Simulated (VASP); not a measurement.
# TaMn2N3 (P6/mmm) in VASP: notebook

The runs below take TaMn2N3 through single point, relaxation of cell and atoms, with PBE.

Program: VASP 6.6.1. These are calculated values, not measurements. Logs are shortened: lines on timing, memory, paths and dates and some standing lists are left out, and cuts for length are marked.

**1. The cell of the first run**

Symmetry: P6/mmm, No. 191, hexagonal system. Conventional cell: a = 5.115 Å, b = 5.115 Å, c = 3.764 Å, α = 90.00°, β = 90.00°, γ = 120.00°. Ta (site symmetry 6/mmm) has 6 N at 2.56 Å and 6 Mn at 2.95 Å within 3.4 Å. Within 2.0 Å of Mn (site symmetry -6m2) lie 3 N at 1.48 Å. Within 2.0 Å of N (site symmetry mmm) lie 2 Mn at 1.48 Å.

**2. Single point, PBE, collinear spin, ferromagnetic start**

Input file INCAR:

```
ALGO = Normal
EDIFF = 1E-6
ENCUT = 520
GGA = PE
ISIF = 2
ISMEAR = 0
ISPIN = 2
LASPH = True
LCHARG = False
LMAXMIX = 4
LORBIT = 11
LREAL = False
LWAVE = False
MAGMOM = 0 4 4 0 0 0
NBANDS = 39
NELM = 150
PREC = Accurate
SIGMA = 0.1
```

Input file KPOINTS:

```
k-points
0
Gamma
  6 6 4
```

Input file POSCAR:

```
TaMn2N3
1.0
    5.1153460100      0.0000000000      0.0000000000
   -2.5576730100      4.4300196000      0.0000000000
    0.0000000000      0.0000000000      3.7640425700
Ta Mn N
1 2 3
Direct
    0.0000000000      0.0000000000      0.5000000000
    0.3333333300      0.6666666700      0.5000000000
    0.6666666700      0.3333333300      0.5000000000
    0.5000000000      0.0000000000      0.5000000000
    0.0000000000      0.5000000000      0.5000000000
    0.5000000000      0.5000000000      0.5000000000
```

Potentials or basis: VASP PAW PBE potentials, release 64 (Ta_pv, Mn_pv, N).

Run with:

```console
$ cat potpaw_PBE.64/Ta_pv/POTCAR potpaw_PBE.64/Mn_pv/POTCAR potpaw_PBE.64/N/POTCAR > POTCAR
$ mpirun -np 1 vasp_std > vasp.out
```

OUTCAR:

```text
EDIFF = 1E-6
   ENCUT = 520
   GGA = PE
   ISIF = 2
   ISMEAR = 0
   ISPIN = 2
   LASPH = True
   LORBIT = 11
   LREAL = False
   NELM = 150
   PREC = Accurate

 ion  position               nearest neighbor table
   1  0.000  0.000  0.500-   4 2.56   4 2.56   6 2.56   6 2.56   5 2.56   5 2.56   2 2.95   3 2.95
                             3 2.95   2 2.95   2 2.95   3 2.95
   2  0.333  0.667  0.500-   5 1.48   4 1.48   6 1.48   3 2.95   1 2.95   3 2.95   1 2.95   1 2.95
                             3 2.95
   3  0.667  0.333  0.500-   5 1.48   4 1.48   6 1.48   2 2.95   1 2.95   2 2.95   1 2.95   1 2.95
                             2 2.95
   4  0.500  0.000  0.500-   2 1.48   3 1.48   1 2.56   1 2.56
   5  0.000  0.500  0.500-   2 1.48   3 1.48   1 2.56   1 2.56
   6  0.500  0.500  0.500-   2 1.48   3 1.48   1 2.56   1 2.56

  LATTYP: Found a hexagonal cell.
 ALAT       =     5.1153460100
 C/A-ratio  =     0.7358334241

  Lattice vectors:

 A1 = (   5.1153460100,   0.0000000000,   0.0000000000)
 A2 = (  -2.5576730100,   4.4300196000,   0.0000000000)
 A3 = (   0.0000000000,   0.0000000000,   3.7640425700)

Analysis of symmetry for initial positions (statically):
=====================================================================
 Subroutine PRICEL returns:
 Original cell was already a primitive cell.

 Routine SETGRP: Setting up the symmetry group for a
 hexagonal supercell.

 Subroutine GETGRP returns: Found 24 space group operations
 (whereof 24 operations were pure point group operations)
 out of a pool of 24 trial point group operations.

The static configuration has the point symmetry D_6h.

Analysis of symmetry for dynamics (positions and initial velocities):
=====================================================================
 Subroutine PRICEL returns:
 Original cell was already a primitive cell.

 Routine SETGRP: Setting up the symmetry group for a
 hexagonal supercell.

 Subroutine GETGRP returns: Found 24 space group operations
 (whereof 24 operations were pure point group operations)
 out of a pool of 24 trial point group operations.

The dynamic configuration has the point symmetry D_6h.

Analysis of structural, dynamic, and magnetic symmetry:
=====================================================================
 Subroutine PRICEL returns:
 Original cell was already a primitive cell.

 Routine SETGRP: Setting up the symmetry group for a
 hexagonal supercell.

 Subroutine GETGRP returns: Found 24 space group operations
 (whereof 24 operations were pure point group operations)
 out of a pool of 24 trial point group operations.

The overall configuration has the point symmetry D_6h.

 Subroutine INISYM returns: Found 24 space group operations
 (whereof 24 operations are pure point group operations),
 and found     1 'primitive' translations

----------------------------------------------------------------------------------------

                                     Primitive cell

  volume of cell :      85.2973

  direct lattice vectors                    reciprocal lattice vectors
     5.115346010  0.000000000  0.000000000     0.195490197  0.112866318  0.000000000
    -2.557673010  4.430019600  0.000000000     0.000000000  0.225732636  0.000000000
     0.000000000  0.000000000  3.764042570     0.000000000  0.000000000  0.265671809

  length of vectors
     5.115346010  5.115346018  3.764042570     0.225732636  0.225732636  0.265671809

  position of ions in fractional coordinates (direct lattice)
     0.000000000  0.000000000  0.500000000
     0.333333330  0.666666670  0.500000000
     0.666666670  0.333333330  0.500000000
     0.500000000  0.000000000  0.500000000
     0.000000000  0.500000000  0.500000000
     0.500000000  0.500000000  0.500000000

  ion indices of the primitive-cell ions
   primitive index   ion index
                 1           1
                 2           2
                 3           3
                 4           4
                 5           5
                 6           6

[... 48 lines left out ...]
  0.333333  0.333333  0.500000      2.000000
   k-points           NKPTS =     21   k-points in BZ     NKDIM =     21   number of bands    NBANDS=     39
   number of dos      NEDOS =    301   number of ions     NIONS =      6
   total plane-waves  NPLWV =  44800
   dimension x,y,z NGX =    40 NGY =   40 NGZ =   28
   dimension x,y,z NGXF=    80 NGYF=   80 NGZF=   56
   ions per type =               1   2   3
   NGX,Y,Z   is equivalent  to a cutoff of  13.00, 13.00, 12.37 a.u.
   NGXF,Y,Z  is equivalent  to a cutoff of  26.00, 26.00, 24.73 a.u.
 SYSTEM =  unknown system
   PREC   = accura    normal or accurate (medium, high low for compatibility)
   ISTART =      0    job   : 0-new  1-cont  2-samecut
   ICHARG =      2    charge: 1-file 2-atom 10-const
   ISPIN  =      2    spin polarized calculation?
   LNONCOLLINEAR =      F non collinear calculations
   LSORBIT =      F    spin-orbit coupling
   LASPH  =      T    aspherical Exc in radial PAW
   ENCUT  =  520.0 eV  38.22 Ry    6.18 a.u.   9.51  9.51  7.00*2*pi/ulx,y,z
   NELM   =    150;   NELMIN=  2; NELMDL= -5     # of ELM steps
   EDIFF  = 0.1E-05   stopping-criterion for ELM
   LREAL  =      F    real-space projection
   EDIFFG = 0.1E-04   stopping-criterion for IOM
   NSW    =      0    number of steps for IOM
   IBRION =     -1    ionic relax: 0-MD 1-quasi-New 2-CG
   NFREE  =      0    steps in history (QN), initial steepest desc. (CG)
   ISIF   =      2    stress and relaxation
   ISYM   =      2    0-nonsym 1-usesym 2-fastsym
   POTIM  = 0.5000    time-step for ionic-motion
   TEBEG  =    0.0;   TEEND  =   0.0 temperature during run
   PSTRESS=    0.0 pullay stress
   NELECT =      52.0000    total number of electrons
   NUPDOWN=      -1.0000    fix difference up-down
   EMIN   =  10.00;   EMAX   =-10.00  energy-range for DOS
   EFERMI =   0.00;   METHOD = LEGACY
   ISMEAR =     0;   SIGMA  =   0.10  broadening in eV -4-tet -1-fermi 0-gaus
   EFERMI_NEDOS =   21; number of points for ismear=-14 and -15
   IALGO  =     38    algorithm
   IMIX   =      4    mixing-type and parameters
     AMIX     =   0.40;   BMIX     =  1.00
     AMIX_MAG =   1.60;   BMIX_MAG =  1.00
  volume/ion in A,a.u.               =      14.22        95.94
  Fermi-wavevector in a.u.,A,eV,Ry     =   1.388132  2.623190 26.217222  1.926911
  Thomas-Fermi vector in A             =   2.512287
   LORBIT       =     11    0 simple, 1 ext, 2 COOP (PROOUT), +10 PAW based schemes
   GGA     = PE    functional components
   LHFCALC =     F    Hartree Fock is set to
   AEXX    =    0.0000 exact exchange contribution
   IVDW    =     0    specifies the selected vdW correction
   LEPSILON=     F    determine dielectric tensor
   LRPA    =     F    only Hartree local field effects (RPA)
 spin polarized calculation
 Gauss-broadening in eV      SIGMA  =   0.10
  energy-cutoff  :      520.00
  volume of cell :       85.30
 maximum number of plane-waves:      2342
 NGX is ok and might be reduce to    40
   NGX = 19   NGY = 19   NGZ = 13

 number of electron      52.0000007 magnetization       0.0584759

 number of electron      52.0000009 magnetization      -0.0000973

 Free energy of the ion-electron system (eV)
  ---------------------------------------------------
  ext. energy  EPLUGINS =         0.00000000
  ---------------------------------------------------
  free energy    TOTEN  =       -43.12447470 eV

  energy without entropy =      -43.10460522  energy(sigma->0) =      -43.11453996

 E-fermi :   4.8803     XC(G=0): -10.5025

 val. band max:        4.8798582486   @ k =   0.1667   0.1667   0.5000
 cond. band min:       4.9219940737   @ k =   0.5000   0.0000   0.0000
 fundamental gap:      0.0421358251
 Fermi energy:         4.8803399117

 spin component 1

 k-point     1 :       0.0000    0.0000    0.0000
  band No.  band energies     occupation
      1     -44.7821      1.00000
      2     -44.7821      1.00000
      3     -44.7337      1.00000
      4     -44.7337      1.00000
      5     -42.9498      1.00000
      6     -42.9230      1.00000
[... 850 lines left out ...]
     37       9.4347      0.00000
     38      10.4921      0.00000
 Fermi energy:         4.8803399117

 spin component 2

 k-point     1 :       0.0000    0.0000    0.0000
  band No.  band energies     occupation
      1     -44.7821      1.00000
      2     -44.7821      1.00000
      3     -44.7336      1.00000
      4     -44.7336      1.00000
      5     -42.9497      1.00000
      6     -42.9229      1.00000
[... 850 lines left out ...]
     37       9.4347      0.00000
     38      10.4920      0.00000
 [bands above 38 left out]

------------------------ aborting loop because EDIFF is reached ----------------------------------------

  FORCE on cell =-STRESS in cart. coord.  units (eV):
  Direction    XX          YY          ZZ          XY          YZ          ZX
  --------------------------------------------------------------------------------------
  -------------------------------------------------------------------------------------
  Total       56.2070875     56.2070877     -4.0912800     -0.0000001     -0.0000000     -0.0000000
  in kB     1055.7630897   1055.7630927    -76.8483581     -0.0000012     -0.0000000     -0.0000000
  external PRESSURE =     678.2259415 kB  Pullay stress =       0.0000000 kB

 VOLUME and BASIS-vectors are now :
 -----------------------------------------------------------------------------
  energy-cutoff  :      520.00
  volume of cell :       85.30
      direct lattice vectors                 reciprocal lattice vectors
     5.115346010  0.000000000  0.000000000     0.195490197  0.112866318  0.000000000
    -2.557673010  4.430019600  0.000000000     0.000000000  0.225732636  0.000000000
     0.000000000  0.000000000  3.764042570     0.000000000  0.000000000  0.265671809

 POSITION                                       TOTAL-FORCE (eV/Angst)
 -----------------------------------------------------------------------------------
      0.00000      0.00000      1.88202         0.000000      0.000000      0.000000
     -0.00000      2.95335      1.88202         0.000000      0.000000      0.000000
      2.55767      1.47667      1.88202        -0.000000      0.000000     -0.000000
      2.55767      0.00000      1.88202        -0.000000      0.000000      0.000000
     -1.27884      2.21501      1.88202        -0.000000      0.000000      0.000000
      1.27884      2.21501      1.88202         0.000000      0.000000      0.000000
 -----------------------------------------------------------------------------------
    total drift:                                0.000000     -0.000000     -0.000000

  FREE ENERGIE OF THE ION-ELECTRON SYSTEM (eV)
  ---------------------------------------------------
  free  energy   TOTEN  =       -43.1244746975 eV

  energy  without entropy=      -43.1046052232  energy(sigma->0) =      -43.11453996

 total charge

# of ion       s       p       d       tot
------------------------------------------
    1        0.247   6.036   2.184   8.467
    2        0.635   6.964   6.235  13.834
    3        0.635   6.964   6.235  13.834
    4        1.346   2.629   0.000   3.976
    5        1.346   2.629   0.000   3.976
    6        1.346   2.629   0.000   3.976
--------------------------------------------------
tot          5.557  27.851  14.653  48.061

 magnetization (x)

# of ion       s       p       d       tot
------------------------------------------
    1        0.000  -0.000  -0.000  -0.000
    2        0.000   0.000   0.000   0.000
    3        0.000   0.000   0.000   0.000
    4       -0.000   0.000   0.000   0.000
    5       -0.000   0.000   0.000   0.000
    6       -0.000   0.000   0.000   0.000
--------------------------------------------------
tot          0.000   0.000  -0.000  -0.000
```

Run time: 3.8 min. Hardware: 1 thread of Oxide Virtual Turin-like, shared host; peak memory 0.26 GiB.

What came out:

* Free energy: -43.1245 eV
* Pressure: 67.8 GPa
* Band gap on the k mesh: zero (filled and empty bands overlap)
* Net moment: 0.00 μB per cell
* Valence electrons inside the program's atomic spheres: Ta 8.47; Mn 13.83; N 3.98

Levels at points of the mesh, in eV from the Fermi level:
Spin up:
| k point | band 24 | band 25 | band 26 | band 27 | band 28 | band 29 |
| --- | --- | --- | --- | --- | --- | --- |
| (0.00, 0.00, 0.00) | -2.62 | -1.53 | -1.53 | -0.68 | -0.25 | 0.86 |
| (0.50, 0.00, 0.00) | -1.18 | -1.05 | 0.04 | 0.76 | 1.10 | 1.67 |
| (0.00, 0.00, 0.50) | -2.00 | -2.00 | -0.63 | 0.14 | 0.14 | 1.17 |
| (0.50, 0.00, 0.50) | -0.44 | -0.24 | -0.21 | 1.07 | 1.18 | 1.50 |
Spin down:
```
           k point  band 23  band 24  band 25  band 26  band 27  band 28  band 29  band 30
(0.00, 0.00, 0.00)    -2.62    -2.62    -1.53    -1.53    -0.68    -0.25     0.86     0.86
(0.50, 0.00, 0.00)    -1.90    -1.18    -1.05     0.04     0.76     1.10     1.67     1.91
(0.00, 0.00, 0.50)    -2.48    -2.00    -2.00    -0.63     0.14     0.14     1.17     1.30
(0.50, 0.00, 0.50)    -0.74    -0.44    -0.24    -0.21     1.07     1.18     1.50     1.96
```

Caveat: the k points lie up to 0.42 Å⁻¹ apart; the starting moments collapsed, and a magnetic state may lie lower; spin-orbit coupling is left out, which moves the levels of the heavy elements.

**3. Relaxation of cell and atoms, PBE**

This run uses another cell than the first one, of 12.92 Å³/atom, 0.909 times its volume.

Input file INCAR:

```
  ALGO = Normal
  EDIFF = 1E-6
  EDIFFG = -0.01
  ENCUT = 600
  GGA = PE
  IBRION = 2
  ISIF = 3
  ISMEAR = 0
  LASPH = True
  LCHARG = False
  LREAL = False
  LWAVE = False
  NELM = 60
  NSW = 100
  PREC = Accurate
  SIGMA = 0.1
```

Input file KPOINTS:

```
k-points
0
Gamma
  6 6 14
```

Input file POSCAR:

```
TaMn2N3
1.0
    5.7857226583      0.0000000000      0.0000000000
   -2.8928613292      5.0105828014      0.0000000000
    0.0000000000      0.0000000000      2.6746683468
Ta Mn N
1 2 3
Direct
    0.0000000000      0.0000000000      0.5000000000
    0.3333333333      0.6666666667      0.5000000000
    0.6666666667      0.3333333333      0.5000000000
    0.5000000000      0.0000000000      0.5000000000
    0.0000000000      0.5000000000      0.5000000000
    0.5000000000      0.5000000000      0.5000000000
```

Potentials or basis: VASP PAW PBE potentials, release 64 (Ta_pv, Mn_pv, N).

Run with:

```console
$ cat potpaw_PBE.64/Ta_pv/POTCAR potpaw_PBE.64/Mn_pv/POTCAR potpaw_PBE.64/N/POTCAR > POTCAR
$ mpirun -np 1 vasp_std > vasp.out
```

OUTCAR:

```text
EDIFF = 1E-6
   EDIFFG = -0.01
   ENCUT = 600
   GGA = PE
   IBRION = 2
   ISIF = 3
   ISMEAR = 0
   LASPH = True
   LREAL = False
   NELM = 60
   NSW = 100
   PREC = Accurate

 ion  position               nearest neighbor table
   1  0.000  0.000  0.500-   2 3.34   3 3.34   3 3.34   2 3.34   3 3.34   2 3.34
   2  0.333  0.667  0.500-   5 1.67   4 1.67   6 1.67   1 3.34   1 3.34   1 3.34
   3  0.667  0.333  0.500-   5 1.67   4 1.67   6 1.67   1 3.34   1 3.34   1 3.34
   4  0.500  0.000  0.500-   2 1.67   3 1.67
   5  0.000  0.500  0.500-   2 1.67   3 1.67
   6  0.500  0.500  0.500-   2 1.67   3 1.67

  LATTYP: Found a hexagonal cell.
 ALAT       =     5.7857226583
 C/A-ratio  =     0.4622876873

  Lattice vectors:

 A1 = (   5.7857226583,   0.0000000000,   0.0000000000)
 A2 = (  -2.8928613292,   5.0105828014,   0.0000000000)
[... 347 lines left out ...]

 Free energy of the ion-electron system (eV)
  ---------------------------------------------------
  ext. energy  EPLUGINS =         0.00000000
  ---------------------------------------------------
  free energy    TOTEN  =       -50.95231592 eV

  energy without entropy =      -50.93496905  energy(sigma->0) =      -50.94364248

 E-fermi :   5.4796     XC(G=0): -11.3823

 val. band max:        5.4642599433   @ k =   0.1667  -0.0000   0.1429
 cond. band min:       5.4810274583   @ k =   0.3333   0.1667   0.4286
 fundamental gap:      0.0167675150
 Fermi energy:         5.4796259244

 k-point     1 :       0.0000    0.0000    0.0000
  band No.  band energies     occupation
      1     -43.5913      2.00000
      2     -43.5913      2.00000
      3     -43.5755      2.00000
      4     -43.5755      2.00000
      5     -42.4884      2.00000
      6     -42.4843      2.00000
[... 805 lines left out ...]
     30       6.3887      0.00000
     31       6.5706      0.00000

 [... further k-points ...]
[... 5 lines left out ...]
  --------------------------------------------------------------------------------------
  -------------------------------------------------------------------------------------
  Total        0.0030047      0.0030047     -0.0043790     -0.0000000      0.0000000      0.0000000
  in kB        0.0617108      0.0617108     -0.0899370     -0.0000000      0.0000000      0.0000000
  external PRESSURE =       0.0111616 kB  Pullay stress =       0.0000000 kB
[... 21 lines left out ...]
  FREE ENERGIE OF THE ION-ELECTRON SYSTEM (eV)
  ---------------------------------------------------
  free  energy   TOTEN  =       -50.9523159157 eV

  energy  without entropy=      -50.9349690523  energy(sigma->0) =      -50.94364248

 reached required accuracy - stopping structural energy minimisation
```

It took 15 min on 1 thread of Oxide Virtual Turin-like, shared host; peak memory 0.31 GiB.

Results:

```yaml
Free_energy: -50.9523 eV
Relaxed_volume: 13.00 Å³/atom
Relaxed_cell: a = 5.786 Å, b = 5.786 Å, c = 2.691 Å, α = 90.00°, β = 90.00°, γ = 120.00°
Space_group_after_relaxing_to_0.05_Å: P6/mmm (No. 191)
Energy_gained_by_relaxing: 0.3 meV/atom
Ionic_steps: 5
Pressure_after_relaxing: 0.0 GPa
Band_gap_on_the_k_mesh: zero (band 26 reaches 6.51 eV, above the bottom of band 27 at 4.41 eV)
```

Step by step:
| step | energy change (eV) | largest force (eV/Å) | pressure (GPa) | volume (Å³) |
| --- | --- | --- | --- | --- |
| 1 | 0.0000 | 0.0000 | 0.60 | 77.54 |
| 2 | -0.0016 | 0.0000 | -0.31 | 78.08 |
| 3 | -0.0016 | 0.0000 | -0.29 | 78.05 |
| 4 | -0.0016 | 0.0000 | 0.33 | 77.96 |
| 5 | -0.0019 | 0.0000 | 0.00 | 78.01 |

Final structure:
```cif
data_structure
_symmetry_space_group_name_H-M 'P 1'
_symmetry_Int_Tables_number 1
_cell_length_a 5.7861
_cell_length_b 5.7861
_cell_length_c 2.6905
_cell_angle_alpha 90.000
_cell_angle_beta 90.000
_cell_angle_gamma 120.000
_cell_volume 78.01
loop_
_atom_site_label
_atom_site_type_symbol
_atom_site_fract_x
_atom_site_fract_y
_atom_site_fract_z
_atom_site_occupancy
Ta1 Ta 0.00000 0.00000 0.50000 1
Mn1 Mn 0.33333 0.66667 0.50000 1
Mn2 Mn 0.66667 0.33333 0.50000 1
N1 N 0.50000 0.00000 0.50000 1
N2 N 0.00000 0.50000 0.50000 1
N3 N 0.50000 0.50000 0.50000 1
```

Levels at points of the mesh, in eV from the Fermi level:
```
           k point  band 23  band 24  band 25  band 26  band 27  band 28  band 29  band 30
(0.00, 0.00, 0.00)    -2.22    -1.95    -1.95    -0.77    -0.36    -0.36    -0.28     1.12
(0.50, 0.00, 0.00)    -2.39    -1.99    -0.33     0.15     0.41     1.20     1.56     1.65
(0.00, 0.00, 0.50)    -1.66    -1.11    -1.11    -1.07    -1.07     1.19     1.61     1.77
(0.50, 0.00, 0.50)    -1.61    -1.58    -0.51     0.02     0.62     0.99     1.72     1.94
```

Caveat: spin-orbit coupling is left out, which moves the levels of the heavy elements; the run has no spin polarisation. Spin polarisation is off, so any magnetic state and its effect on volume and gap are missing.
